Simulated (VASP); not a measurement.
ZrO2, 12 atoms in the cell. Symmetry: P2_1/c, No. 14, monoclinic system. Conventional cell: a = 5.182 Å, b = 5.255 Å, c = 5.358 Å, α = 90.00°, β = 99.55°, γ = 90.00°. Within 2.7 Å of Zr (site symmetry 1) lie 7 O at 2.06 to 2.28 Å. O (site symmetry 1) has 3 Zr at 2.06 to 2.17 Å and 2 O at 2.57 to 2.60 Å within 2.7 Å. O (site symmetry 1) has 4 Zr at 2.17 to 2.28 Å and 5 O at 2.57 to 2.76 Å within 2.9 Å. 

* Program: VASP 6.6.1
* Task: relaxation of cell and atoms
* Functional: PBE
* Potentials or basis: VASP PAW PBE potentials, release 64 (Zr_sv, O)
* Cutoff: 600 eV
* k mesh: 6 × 4 × 4
* Occupations: gaussian, width 0.02 eV
* Spin: no spin polarisation
* Dipole correction: no
* Further INCAR settings: ALGO = Normal; EDIFF = 1e-07; IBRION = 2; EDIFFG = -0.02; NSW = 70; ISIF = 3

Potentials or basis: VASP PAW PBE potentials, release 64 (Zr_sv, O).

Command:

```sh
$ cat potpaw_PBE.64/Zr_sv/POTCAR potpaw_PBE.64/O/POTCAR > POTCAR
$ mpirun -np 1 vasp_std > vasp.out
```

Hardware: 1 thread of Intel(R) Xeon(R) Platinum 8488C (Sapphire Rapids), on a shared host.

**Question.** How long does it take, and how much memory?

**Answer.** It took 13 min on 1 thread of Intel(R) Xeon(R) Platinum 8488C (Sapphire Rapids) (shared host), peak memory 0.47 GiB. Counts: scf iterations 25, k points 42, ion steps 2.
